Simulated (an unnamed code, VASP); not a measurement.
**Two plane-wave programs on AlH4**

```
Al H
1.0
     3.81144    0.00000    0.00000
     0.00000    3.81144    0.00000
     0.00000    0.00000    3.81144
Al H
1 4
Direct
  0.00000 0.00000 0.00000
  0.50000 0.00000 0.00000
  0.00000 0.50000 0.00000
  0.00000 0.00000 0.50000
  0.50000 0.50000 0.50000
```

Alike in both runs: task relaxation of cell and atoms; functional PBE; k mesh 4 × 4 × 4; occupations gaussian, width 0.1 eV; no spin polarisation.

|  | VASP | unnamed code |
| --- | --- | --- |
| version | VASP 6.6.1 | unnamed code |
| potentials or method | VASP PAW PBE potentials, release 64 (Al, H), cutoff 600 eV | scalar-relativistic, plane waves, PAW |
| valence electrons in the cell | 7 | 7 |

```csv
,VASP,unnamed code,unnamed code less VASP
"gap on the k mesh at the Fermi level, each at its own relaxed structure (eV)",none,none,-
relaxed volume (Å³/atom),7.76,7.80,+0.039
relaxed cell length with the largest relative difference (Å),3.385,3.391,+0.0056
```

A gap of «none» marks a metal or a gap that the smearing closes.

The k mesh is coarse, so the values compare programs but aren't converged. Noted on VASP's run: the volume moved by over 15 %.

How long it took:

- unnamed code: 6 s of wall time on 1 thread of an Intel Xeon at 2.7 GHz, started by `dft run input.yaml --threads 1 --pin off --max-ram 2560MiB --backend cpu --events-out ev --progress --plain --runs-dir out`.

Each run was timed once on a host shared with other jobs, which can slow it. The unnamed code's time covers its whole relaxation, of 6 steps. The unnamed code was a development build. These times show the scale of the cost.
